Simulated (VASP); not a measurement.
A run of VASP 6.6.1 is set up as follows.

The input INCAR:

```
SYSTEM = HC16
PREC     = Accurate       ! precision mode
ENCUT    = 520            ! plane-wave cutoff, eV
EDIFF    = 1E-7           ! SCF threshold, eV
ISMEAR   = -1             ! smearing method
SIGMA    = 0.02           ! smearing width, eV
LREAL    = Auto         
LASPH    = .TRUE.         ! aspherical terms in the spheres
NELM     = 80             ! most SCF steps
ALGO     = Normal         ! electronic algorithm
ISIF     = 2              ! what is computed and relaxed
LWAVE    = .FALSE.        ! write WAVECAR
LCHARG   = .FALSE.        ! write CHGCAR
GGA      = PE             ! functional
NBANDS   = 46             ! bands
NELECT   = 64.0
```

Contents of KPOINTS:

```
regular mesh
0
G
  3 3 3
  0 0 0
```

The input POSCAR:

```
HC16
1.0
    0.0000000000      3.5700000000      3.5700000000
    3.5700000000      0.0000000000      3.5700000000
    3.5700000000      3.5700000000      0.0000000000
C H
16 1
Direct
   -0.0092385154      0.0186483193     -0.0093273109
    0.1274252101      0.1338775910      0.1167344538
    0.0029424370      0.0081163866      0.4902032213
    0.1256763305      0.1325312325      0.6162054622
    0.0101070028      0.5065605042     -0.0154322129
    0.0981495798      0.6387196078      0.1275728291
    0.0023782913      0.5064463585      0.4929096639
    0.1317915966      0.6343310924      0.6110546218
    0.5041266106      0.0090784314     -0.0108745098
    0.6212739496      0.1323792717      0.1213044818
    0.5004264706      0.0079981793      0.4946483193
    0.6289680672      0.1323879552      0.6155621849
    0.5341051821      0.4957410364     -0.0214763305
    0.6403084034      0.6310882353      0.1151117647
    0.5063441176      0.5055189076      0.4894463585
    0.6307152661      0.6322757703      0.6123194678
    0.3147324930      0.7243994398      0.0438859944
```

Potentials or basis: VASP PAW PBE potentials, release 64 (C, H).

Command:

```bash
$ cat potpaw_PBE.64/C/POTCAR potpaw_PBE.64/H/POTCAR > POTCAR
$ mpirun -np 1 vasp_std > vasp.out
```

Q: Predict the largest force.

A: 0.034 eV/Å.

Forces in eV/Å, atoms in the order of the input:
```
C    0.005  0.002  0.012
C   -0.006 -0.003  0.004
C    0.005 -0.001 -0.001
C   -0.002  0.002 -0.001
C   -0.004  0.003  0.004
C   -0.017 -0.004 -0.016
C    0.002  0.004 -0.001
C   -0.003 -0.001 -0.005
C    0.006  0.001  0.002
C    0.002 -0.002 -0.005
C    0.000 -0.002 -0.002
C   -0.002 -0.004  0.003
C   -0.016  0.004 -0.014
C    0.010  0.002  0.004
C   -0.001 -0.006  0.002
C   -0.005 -0.012 -0.002
H    0.026  0.015  0.016
```

Caveat: the k points lie up to 0.51 Å⁻¹ apart; the cell carries a net charge on a neutralising background, which shifts energy and pressure.

The PBE single point behind this (17 atoms in its input) needed 68 s (wall time) on one MPI rank of AMD EPYC 9R45 (Zen 5). The host was shared with other jobs, which can slow a run.
